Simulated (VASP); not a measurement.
# Si8N (a cell with a defect) in VASP: notebook

The runs below take Si8N (a cell with a defect) through single point, with LDA.

Everything below comes from runs of VASP 6.6.1. Logs are shortened: lines on timing, memory, paths and dates and some standing lists are left out, and cuts for length are marked.

### Step 1. The cell of the first run

The cell holds a defect, 9 atoms: a = 5.691 Å, b = 5.691 Å, c = 5.691 Å, α = 109.87°, β = 109.87°, γ = 109.87°.

### Step 2. Single point, LDA

The input, INCAR:

```
PREC = Accurate
ENCUT = 520
EDIFF = 1E-6
ISMEAR = 0
SIGMA = 0.15
LREAL = F
LASPH = T
NELM = 120
ALGO = Normal
ISIF = 2
LWAVE = F
LCHARG = T
LELF = T
LVHAR = T
NBANDS = 28
GGA_COMPAT = F
```

The input, KPOINTS:

```
regular mesh
0
Gamma
  6 6 6
```

The input, POSCAR:

```
Si8N
1.0
    4.6579848274      2.6892887940      1.8598059153
   -4.6579848274      2.6892887940      1.8598059153
    0.0000000000     -5.3785775880      1.8598059153
Si N
8 1
Direct
    0.0230623328      0.7214165780      0.5253456073
    0.9769376672      0.2785834220      0.4746543927
    0.7155045384      0.7155045384      0.7155045384
    0.2785834220      0.4746543927      0.9769376672
    0.4746543927      0.9769376672      0.2785834220
    0.7214165780      0.5253456073      0.0230623328
    0.2844954616      0.2844954616      0.2844954616
    0.5253456073      0.0230623328      0.7214165780
    0.3214165780     -0.0746543927     -0.9769376672
```

Potentials or basis: VASP PAW LDA potentials, release 64 (Si, N).

The run is started by

```console
> cat potpaw_LDA.64/Si/POTCAR potpaw_LDA.64/N/POTCAR > POTCAR
> mpirun -np 1 vasp_std > vasp.out
```

OUTCAR:

```text
PREC = Accurate
   ENCUT = 520
   EDIFF = 1E-6
   ISMEAR = 0
   LREAL = F
   LASPH = T
   NELM = 120
   ISIF = 2

 ion  position               nearest neighbor table
   1  0.023  0.721  0.525-   9 2.33   3 2.35   2 2.35   8 2.36   6 2.36
   2  0.977  0.279  0.475-   7 2.35   1 2.35   5 2.36   4 2.36
   3  0.716  0.716  0.716-   8 2.35   1 2.35   6 2.35   7 2.40
   4  0.279  0.475  0.977-   7 2.35   6 2.35   5 2.36   2 2.36   9 2.40
   5  0.475  0.977  0.279-   9 1.28   7 2.35   8 2.35   4 2.36   2 2.36
   6  0.721  0.525  0.023-   3 2.35   4 2.35   8 2.36   1 2.36
   7  0.284  0.284  0.284-   9 2.21   5 2.35   2 2.35   4 2.35   3 2.40
   8  0.525  0.023  0.721-   3 2.35   5 2.35   6 2.36   1 2.36
   9  0.321  0.925  0.023-   5 1.28   7 2.21   1 2.33   4 2.40

  LATTYP: Found a trigonal (rhomboedric) cell.
 ALAT       =     5.6910433940
 COS(alpha) =    -0.3398073026

  Lattice vectors:

 A1 = (   4.6579848274,   2.6892887940,   1.8598059153)
 A2 = (  -4.6579848274,   2.6892887940,   1.8598059153)
 A3 = (   0.0000000000,  -5.3785775880,   1.8598059153)

Analysis of symmetry for initial positions (statically):
=====================================================================
 Subroutine PRICEL returns:
 Original cell was already a primitive cell.

 Routine SETGRP: Setting up the symmetry group for a
 trigonal (rhombohedral) supercell.

 Subroutine GETGRP returns: Found  1 space group operations
 (whereof  1 operations were pure point group operations)
 out of a pool of 12 trial point group operations.

The static configuration has the point symmetry C_1 .

Analysis of symmetry for dynamics (positions and initial velocities):
=====================================================================
 Subroutine PRICEL returns:
 Original cell was already a primitive cell.

 Routine SETGRP: Setting up the symmetry group for a
 trigonal (rhombohedral) supercell.

 Subroutine GETGRP returns: Found  1 space group operations
 (whereof  1 operations were pure point group operations)
 out of a pool of 12 trial point group operations.

The dynamic configuration has the point symmetry C_1 .

 Subroutine INISYM returns: Found  1 space group operations
 (whereof  1 operations are pure point group operations),
 and found     1 'primitive' translations

----------------------------------------------------------------------------------------

[... 107 lines left out ...]
   LREAL  =      F    real-space projection
   EDIFFG = 0.1E-04   stopping-criterion for IOM
   NSW    =      0    number of steps for IOM
   IBRION =     -1    ionic relax: 0-MD 1-quasi-New 2-CG
   NFREE  =      0    steps in history (QN), initial steepest desc. (CG)
   ISIF   =      2    stress and relaxation
   ISYM   =      2    0-nonsym 1-usesym 2-fastsym
   POTIM  = 0.5000    time-step for ionic-motion
   TEBEG  =    0.0;   TEEND  =   0.0 temperature during run
   PSTRESS=    0.0 pullay stress
   NELECT =      37.0000    total number of electrons
   NUPDOWN=      -1.0000    fix difference up-down
   EMIN   =  10.00;   EMAX   =-10.00  energy-range for DOS
   EFERMI =   0.00;   METHOD = LEGACY
   ISMEAR =     0;   SIGMA  =   0.15  broadening in eV -4-tet -1-fermi 0-gaus
   EFERMI_NEDOS =   21; number of points for ismear=-14 and -15
   IALGO  =     38    algorithm
   IMIX   =      4    mixing-type and parameters
     AMIX     =   0.40;   BMIX     =  1.00
     AMIX_MAG =   1.60;   BMIX_MAG =  1.00
  volume/ion in A,a.u.               =      15.53       104.81
  Fermi-wavevector in a.u.,A,eV,Ry     =   1.051132  1.986352 15.032786  1.104879
  Thomas-Fermi vector in A             =   2.186163
   LORBIT       =      0    0 simple, 1 ext, 2 COOP (PROOUT), +10 PAW based schemes
   GGA     = CA    functional components
   LHFCALC =     F    Hartree Fock is set to
   AEXX    =    0.0000 exact exchange contribution
   IVDW    =     0    specifies the selected vdW correction
   LEPSILON=     F    determine dielectric tensor
   LRPA    =     F    only Hartree local field effects (RPA)
 non-spin polarized calculation
 Gauss-broadening in eV      SIGMA  =   0.15
  energy-cutoff  :      520.00
  volume of cell :      139.78
 maximum number of plane-waves:      3786
   NGX = 21   NGY = 21   NGZ = 21

 number of electron      36.9999998 magnetization

 Free energy of the ion-electron system (eV)
  ---------------------------------------------------
  ext. energy  EPLUGINS =         0.00000000
  ---------------------------------------------------
  free energy    TOTEN  =       -48.02802614 eV

  energy without entropy =      -47.99336002  energy(sigma->0) =      -48.01069308

 E-fermi :   7.7227     XC(G=0): -10.5678

 val. band max:        7.7224163835   @ k =  -0.1667  -0.3333   0.3333
 cond. band min:       7.7430326507   @ k =   0.1667   0.1667   0.1667
 fundamental gap:      0.0206162672
 Fermi energy:         7.7227021048

 k-point     1 :       0.0000    0.0000    0.0000
  band No.  band energies     occupation
      1      -9.4210      2.00000
      2      -4.3073      2.00000
      3      -1.0093      2.00000
      4      -0.6930      2.00000
      5      -0.2527      2.00000
      6       0.0008      2.00000
[... 733 lines left out ...]
     27      12.0749      0.00000
     28      12.3791      0.00000

 [... further k-points ...]
[... 5 lines left out ...]
  --------------------------------------------------------------------------------------
  -------------------------------------------------------------------------------------
  Total        9.8242965     19.7597567     23.8760227    -13.0839701    -17.6156906     14.1569477
  in kB      112.6049950    226.4841361    273.6643208   -149.9670119   -201.9090887    162.2653623
  external PRESSURE =     204.2511506 kB  Pullay stress =       0.0000000 kB

 VOLUME and BASIS-vectors are now :
 -----------------------------------------------------------------------------
  energy-cutoff  :      520.00
  volume of cell :      139.78
      direct lattice vectors                 reciprocal lattice vectors
     4.657984827  2.689288794  1.859805915     0.107342557  0.061974254  0.179230172
    -4.657984827  2.689288794  1.859805915    -0.107342557  0.061974254  0.179230172
     0.000000000 -5.378577588  1.859805915     0.000000000 -0.123948508  0.179230172

 POSITION                                       TOTAL-FORCE (eV/Angst)
 -----------------------------------------------------------------------------------
     -3.25292     -0.82349      2.36163         0.011614     -0.145972      0.649606
      3.25292      0.82349      3.21779         0.560128     -0.370513      0.235787
      0.00000      0.00000      3.99210         0.341867      0.256119     -0.216920
     -0.91330     -3.22886      3.21779         0.706004     -0.345652     -0.810003
     -2.33963      2.40537      3.21779        14.497180    -21.745851     23.540993
      0.91330      3.22886      2.36163        -0.014999      0.105258      0.081613
      0.00000      0.00000      1.58732        -0.940095      0.620391     -0.449118
      2.33963     -2.40537      2.36163        -0.719893     -0.451229     -0.408845
     -2.81309      3.22886      2.36163       -14.441805     22.077449    -22.623113
 -----------------------------------------------------------------------------------
    total drift:                                0.000236     -0.000040      0.000166

  FREE ENERGIE OF THE ION-ELECTRON SYSTEM (eV)
  ---------------------------------------------------
  free  energy   TOTEN  =       -48.0280261381 eV

  energy  without entropy=      -47.9933600209  energy(sigma->0) =      -48.01069308
```

OSZICAR:

```text
N       E                     dE             d eps       ncg     rms          rms(c)
DAV:   1     0.105092816137E+03    0.10509E+03   -0.15124E+04  6272   0.112E+03
DAV:   2    -0.433424416825E+02   -0.14844E+03   -0.14187E+03  7740   0.184E+02
DAV:   3    -0.543328167306E+02   -0.10990E+02   -0.10837E+02  8048   0.491E+01
DAV:   4    -0.544869821330E+02   -0.15417E+00   -0.15384E+00  7992   0.693E+00
DAV:   5    -0.544888439129E+02   -0.18618E-02   -0.18614E-02  7840   0.775E-01    0.192E+01
DAV:   6    -0.481102710307E+02    0.63786E+01   -0.21290E+01  7380   0.368E+01    0.114E+01
DAV:   7    -0.481611190470E+02   -0.50848E-01   -0.73563E+00  6668   0.131E+01    0.538E+00
DAV:   8    -0.480759139275E+02    0.85205E-01   -0.11910E+00  7088   0.557E+00    0.211E+00
DAV:   9    -0.480258622589E+02    0.50052E-01   -0.17958E-01  8948   0.290E+00    0.602E-01
DAV:  10    -0.480280198528E+02   -0.21576E-02   -0.43744E-02  7068   0.105E+00    0.265E-01
DAV:  11    -0.480280459612E+02   -0.26108E-04   -0.41222E-03  7328   0.340E-01    0.118E-01
DAV:  12    -0.480280364088E+02    0.95524E-05   -0.20239E-04  7760   0.841E-02    0.554E-02
DAV:  13    -0.480280283549E+02    0.80538E-05   -0.63033E-05  8824   0.504E-02    0.142E-02
DAV:  14    -0.480280257160E+02    0.26389E-05   -0.12780E-05  7660   0.239E-02    0.574E-03
DAV:  15    -0.480280261381E+02   -0.42206E-06   -0.53427E-06  7016   0.115E-02
   1 F= -.48028026E+02 E0= -.48010693E+02  d E =-.346661E-01
```

Run time: 10 min. Hardware: 1 thread of Oxide Virtual Turin-like, shared host; peak memory 0.39 GiB.

What came out:

- Free energy: -48.0280 eV
- Pressure: 20.4 GPa
- Largest force: 35.174 eV/Å
- Band gap on the k mesh: zero (an odd number of electrons rules out a gap without spin polarisation)

Forces in eV/Å, atoms in the order of the input:
```
Si    0.012  -0.146   0.650
Si    0.560  -0.371   0.236
Si    0.342   0.256  -0.217
Si    0.706  -0.346  -0.810
Si   14.497 -21.746  23.541
Si   -0.015   0.105   0.082
Si   -0.940   0.620  -0.449
Si   -0.720  -0.451  -0.409
N   -14.442  22.077 -22.623
```

Stress tensor (GPa, compression positive):
```
 11.26 -15.00  16.23
-15.00  22.65 -20.19
 16.23 -20.19  27.37
```

Levels at points of the mesh, in eV from the Fermi level:
```csv
k point,band 15,band 16,band 17,band 18,band 19,band 20,band 21,band 22,band 23,band 24
"(0.00, 0.00, 0.00)",-2.44,-1.89,-0.99,-0.19,0.46,1.01,2.31,2.60,3.78,4.21
"(0.50, 0.00, 0.00)",-1.67,-1.57,-1.54,-0.49,0.11,0.49,1.15,1.86,2.12,2.62
"(0.00, 0.50, 0.00)",-1.67,-1.60,-1.48,-1.03,-0.52,0.46,1.61,1.84,2.63,2.95
"(0.00, 0.00, 0.50)",-2.05,-1.74,-1.31,-0.49,0.20,0.40,1.33,2.12,2.23,2.46
"(0.50, 0.50, 0.00)",-2.24,-1.95,-1.45,-0.93,0.05,0.31,1.10,1.63,2.11,2.99
"(0.50, 0.00, 0.50)",-2.38,-1.96,-1.63,-0.89,-0.07,0.64,1.63,1.86,2.05,2.38
"(0.00, 0.50, 0.50)",-2.28,-1.84,-1.51,-1.10,-0.02,0.24,1.14,1.54,1.72,2.60
"(0.50, 0.50, 0.50)",-1.52,-1.08,-0.63,-0.46,0.65,1.07,2.30,2.82,2.87,2.96
```

Caveat: an odd number of electrons without spin polarisation forces a metal; a magnetic or distorted state may lie lower.

### Step 3. Single point, LDA

The input, INCAR:

```
ALGO = Normal ; EDIFF = 1E-6
ENCUT = 520 ; GGA_COMPAT = False
ISIF = 2 ; ISMEAR = 0
LASPH = True ; LCHARG = False
LREAL = False ; LWAVE = False
NBANDS = 28 ; NELM = 120
PREC = Accurate ; SIGMA = 0.15
```

The input, KPOINTS:

```
k-points
0
Gamma
  6 6 6
```

Edit POSCAR of step 2 so:

```diff
@@ -16,2 +16,2 @@
     0.5253456073      0.0230623328      0.7214165780
-    0.3214165780     -0.0746543927     -0.9769376672
+    0.3214165780      0.5253456073     -0.3769376672
```

Potentials or basis: VASP PAW LDA potentials, release 64 (Si, N).

The run is started by

```console
> cat potpaw_LDA.64/Si/POTCAR potpaw_LDA.64/N/POTCAR > POTCAR
> mpirun -np 1 vasp_std > vasp.out
```

Run time: 10 min. Hardware: 1 thread of Oxide Virtual Turin-like, shared host; peak memory 0.39 GiB.

Results (log left out):

```yaml
Free_energy: -52.2781 eV
Pressure: 7.7 GPa
Largest_force: 3.934 eV/Å
Band_gap_on_the_k_mesh: zero (an odd number of electrons rules out a gap without spin polarisation)
```

Forces on the atoms (eV/Å):
```
Si  -0.752  0.551  0.155
Si  -1.033 -2.536 -2.825
Si  -0.370 -0.679  0.794
Si  -0.035 -0.523 -0.030
Si  -0.183 -0.043 -0.344
Si   0.493 -0.167  0.478
Si   0.676  0.770 -1.181
Si  -0.280  0.233  0.581
N    1.484  2.393  2.373
```

Stress tensor (GPa, compression positive):
```
6.55 0.34 2.82
0.34 8.16 2.42
2.82 2.42 8.52
```

Levels at points of the mesh, in eV from the Fermi level:
```
           k point  band 15  band 16  band 17  band 18  band 19  band 20  band 21  band 22
(0.00, 0.00, 0.00)    -2.64    -2.05    -1.05    -0.26     0.39     0.64     1.84     2.71
(0.50, 0.00, 0.00)    -2.03    -1.85    -1.50    -0.29    -0.18     0.26     1.71     2.07
(0.00, 0.50, 0.00)    -2.42    -1.91    -1.43    -1.26     0.54     0.60     1.23     1.89
(0.00, 0.00, 0.50)    -2.17    -1.89    -1.09    -0.68    -0.14     0.79     0.96     1.96
(0.50, 0.50, 0.00)    -2.24    -1.72    -1.49    -0.62     0.26     0.64     0.99     1.24
(0.50, 0.00, 0.50)    -2.49    -1.72    -1.37    -1.00    -0.09     0.32     1.11     1.73
(0.00, 0.50, 0.50)    -2.27    -2.08    -1.23    -0.56     0.33     0.48     1.14     1.25
(0.50, 0.50, 0.50)    -1.53    -0.91    -0.68    -0.37     0.32     0.98     2.01     2.58
```

Caveat: an odd number of electrons without spin polarisation forces a metal; a magnetic or distorted state may lie lower.

### Step 4. Single point, LDA

The input, INCAR:

```
SYSTEM = Si8N
ALGO     = Normal         ! electronic algorithm
EDIFF    = 1E-6           ! SCF threshold, eV
ENCUT    = 520            ! plane-wave cutoff, eV
GGA_COMPAT= .False.      
ISIF     = 2              ! what is computed and relaxed
ISMEAR   = 0              ! smearing method
LASPH    = .True.         ! aspherical terms in the spheres
LCHARG   = .False.        ! write CHGCAR
LREAL    = .False.        ! projectors in reciprocal space
LWAVE    = .False.        ! write WAVECAR
NBANDS   = 28             ! bands
NELM     = 120            ! most SCF steps
PREC     = Accurate       ! precision mode
SIGMA    = 0.15           ! smearing width, eV
```

The input, KPOINTS:

```
k-points
0
Gamma
  6 6 6
  0 0 0
```

Edit POSCAR of step 3 so:

```diff
@@ -16,2 +16,2 @@
     0.5253456073      0.0230623328      0.7214165780
-    0.3214165780      0.5253456073     -0.3769376672
+    0.1214165780     -0.0746543927     -1.1769376672
```

The run is started by

```console
> cat potpaw_LDA.64/Si/POTCAR potpaw_LDA.64/N/POTCAR > POTCAR
> mpirun -np 1 vasp_std > vasp.out
```

Wall time 8 min (1 thread of Oxide Virtual Turin-like, shared host); peak memory 0.4 GiB.

The run converged. Its results:

* Free energy: -52.1717 eV
* Pressure: 10.4 GPa
* Largest force: 13.330 eV/Å
* Band gap on the k mesh: zero (an odd number of electrons rules out a gap without spin polarisation)

Forces on the atoms (eV/Å):
```
Si   5.558  7.924 -9.166
Si   0.216 -0.216 -0.127
Si  -0.605 -0.859  1.574
Si  -0.143 -0.215  0.188
Si   0.029  0.144 -0.178
Si  -0.108  0.083 -0.097
Si   0.390  0.793 -0.462
Si   0.978  0.436  0.682
N   -6.315 -8.090  7.586
```

Stress tensor (GPa, compression positive):
```
 6.91  4.54 -6.80
 4.54 11.19 -9.93
-6.80 -9.93 13.19
```

Levels at points of the mesh, in eV from the Fermi level:
```tsv
k point	band 15	band 16	band 17	band 18	band 19	band 20	band 21	band 22	band 23	band 24
(0.00, 0.00, 0.00)	-2.19	-1.14	-0.74	-0.51	0.36	1.53	2.55	3.37	3.81	4.47
(0.50, 0.00, 0.00)	-1.71	-1.40	-1.31	-0.87	-0.23	1.17	1.85	2.28	2.49	3.02
(0.00, 0.50, 0.00)	-1.90	-1.69	-0.79	-0.65	0.16	1.01	1.87	2.31	2.57	2.75
(0.00, 0.00, 0.50)	-1.61	-1.49	-1.45	-0.58	0.34	1.04	1.51	2.29	2.39	2.87
(0.50, 0.50, 0.00)	-1.93	-1.35	-1.14	-0.61	-0.26	0.49	1.12	2.04	2.14	3.34
(0.50, 0.00, 0.50)	-1.94	-1.42	-1.17	-0.25	-0.22	0.41	1.34	1.98	2.24	3.16
(0.00, 0.50, 0.50)	-2.11	-1.95	-1.30	-0.62	-0.43	1.46	1.65	2.15	2.33	2.62
(0.50, 0.50, 0.50)	-1.43	-1.12	-0.49	-0.16	0.80	1.44	2.25	2.98	3.13	3.30
```

Caveat: an odd number of electrons without spin polarisation forces a metal; a magnetic or distorted state may lie lower.

### Step 5. The runs side by side

| cell | gap on the mesh (eV) | pressure (GPa) | largest force (eV/Å) |
| --- | --- | --- | --- |
| as given, atomic positions A | none | 20.4 | 35.17 |
| as given, atomic positions B | none | 7.7 | 3.93 |
| as given, atomic positions C | none | 10.4 | 13.33 |

Alike in all rows: task single point; level LDA; potentials or basis VASP PAW LDA potentials, release 64 (Si, N); no spin polarisation; k mesh 6 × 6 × 6; cutoff (eV) 520; smearing gaussian 0.15 eV.

Caveats: an odd number of electrons without spin polarisation forces a metal; a magnetic or distorted state may lie lower.

Absolute energies hang on the potentials; compare differences alone.

The gap in the log of VASP goes by the Fermi energy; the results here count the filled bands.